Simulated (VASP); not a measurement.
TiP: single point with LDA+U

TiP:

```
Ti P
1.0
     0.00000    2.77530    2.77530
     2.77530    0.00000    2.77530
     2.77530    2.77530    0.00000
Ti P
1 1
Cartesian
  2.7753 2.7753 2.7753
  1.3877 1.3877 1.3877
```

```
Program                : VASP 6.6.1
Task                   : single point
Functional             : LDA
Potentials or basis    : VASP PAW LDA potentials, release 64 (Ti_sv, P)
Cutoff                 : 500 eV
k mesh                 : 8 × 8 × 8
Occupations            : fermi-dirac, width 0.05 eV
Spin                   : no spin polarisation
Hubbard terms          : Ti d U = 1.0 eV
Dipole correction      : no
Further INCAR settings : ALGO = Normal; EDIFF = 1e-06; NBANDS = 16
```

* Pressure: -4.2 GPa
* Band gap on the k mesh: zero (an odd number of electrons rules out a gap without spin polarisation)

Levels at points of the mesh, in eV from the Fermi level:
```csv
k point,band 5,band 6,band 7,band 8,band 9,band 10,band 11,band 12
"(0.00, 0.00, 0.00)",-11.04,-2.68,-2.68,-2.68,0.51,0.51,3.48,4.79
"(0.50, 0.00, 0.00)",-9.91,-4.24,-2.38,-2.38,0.76,0.76,0.85,2.97
"(0.50, 0.50, 0.00)",-9.53,-4.35,-1.88,-1.88,-0.69,1.02,1.18,1.40
```

Eigenvalues of the final occupation matrices:
```
    site  spin  trace               eigenvalues
site 1 d     1   0.95  0.10 0.10 0.25 0.25 0.25
site 1 d     2   0.95  0.10 0.10 0.25 0.25 0.25
```

It took 20 s on 1 thread of Intel(R) Xeon(R) Processor (Emerald Rapids), with other jobs on the host, peak memory 0.15 GiB.

Caveat: the cell stands under tension; an odd number of electrons without spin polarisation forces a metal; a magnetic or distorted state may lie lower; U without spin polarisation on a metal has little footing; the U is typed as a test and isn't derived for this compound.
